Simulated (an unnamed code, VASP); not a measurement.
## Two plane-wave programs on ZnCd2O3

File INCAR:

```
ALGO = Normal ; EDIFF = 1E-6
EDIFFG = -0.01 ; ENCUT = 600
GGA = PE ; IBRION = 2
ISIF = 3 ; ISMEAR = 0
LASPH = T ; LCHARG = F
LREAL = F ; LWAVE = F
NELM = 60 ; NSW = 100
PREC = Accurate ; SIGMA = 0.1
```

Contents of KPOINTS:

```
k-points
0
Gamma
  12 12 6
```

Contents of POSCAR:

```
ZnCd2O3
1.0
    3.2586238000      0.0000000000      0.0000000000
   -1.6293119000      2.8220510000      0.0000000000
    0.0000000000      0.0000000000      8.0669856000
Zn Cd O
1 2 3
Direct
    0.0000000000      0.0000000000      0.0000000000
    0.3333333000      0.6666667000      0.6762590000
    0.6666667000      0.3333333000      0.3237410000
    0.6666667000      0.3333333000      0.8557030000
    0.0000000000      0.0000000000      0.5000000000
    0.3333333000      0.6666667000      0.1442970000
```

Input for the unnamed code:

```yaml
crystal:
  lattice:
    - [3.2586238, 0.0, 0.0]
    - [-1.6293119, 2.822051, 0.0]
    - [0.0, 0.0, 8.0669856]
  atoms:
    - { symbol: Zn, position: [0.0, 0.0, 0.0] }
    - { symbol: Cd, position: [0.3333333, 0.6666667, 0.676259] }
    - { symbol: Cd, position: [0.6666667, 0.3333333, 0.323741] }
    - { symbol: O, position: [0.6666667, 0.3333333, 0.855703] }
    - { symbol: O, position: [0.0, 0.0, 0.5] }
    - { symbol: O, position: [0.3333333, 0.6666667, 0.144297] }
basis:
  ecutwfc: 420
kpoints:
  mp_grid: { grid: [12, 12, 6] }
hamiltonian:
  xc: pbe
scf:
  occupations: { method: gaussian, width: 0.1 }
output:
  forces: true
  stress: true
  eigenvalues: true
  write_density: true
  write_potential: true
  elf: true
  volumetric_format: npy
relax:
  adjacent_minimum: "off"
  f_tol: 0.01
  max_steps: 80
  cell: { stress_tol: 0.05 }
```

Alike in both runs: task relaxation of cell and atoms; functional PBE; k mesh 12 × 12 × 6; occupations gaussian, width 0.1 eV; no spin polarisation.

```csv
,VASP,unnamed code
version,VASP 6.6.1,unnamed code
potentials or method,"VASP PAW PBE potentials, release 64 (Zn, Cd, O)","scalar-relativistic, plane waves, PAW"
plane-wave cutoff (eV),600,420
valence electrons in the cell,54,70
```

The unnamed code gave:

* gap on the k mesh at the Fermi level, each at its own relaxed structure (eV): none
* relaxed volume (Å³/atom): 12.36
* relaxed length of the cell vector where the two differ most in proportion (Å): 8.067

**Question.** Estimate VASP's values.

**Answer.** gap on the k mesh at the Fermi level, each at its own relaxed structure (eV): none; relaxed volume (Å³/atom): 12.45; relaxed length of the cell vector where the two differ most in proportion (Å): 8.088.

A gap of «none» marks a metal or a gap that the smearing closes. VASP's potentials hold 54 valence electrons a cell and the unnamed code's 70, so a difference there can come from the potentials and not from the codes.

Cost of the runs:

|  | unnamed code | VASP |
| --- | --- | --- |
| wall time | 11 s | not given |
| run on | 4 threads | 1 core |
| processor | Arm Neoverse V1 | Intel Xeon Platinum 8488C (Sapphire Rapids) |
| launch command | `dft run input.yaml --threads 4 --pin off --max-ram 8192MiB --backend cpu --events-out ev --progress --plain --runs-dir out` | `mpirun -np 1 vasp_std > vasp.out` |

Each run was timed once on a host shared with other jobs, which can slow it. The unnamed code's time covers its whole relaxation, of 2 steps. The unnamed code was a development build.
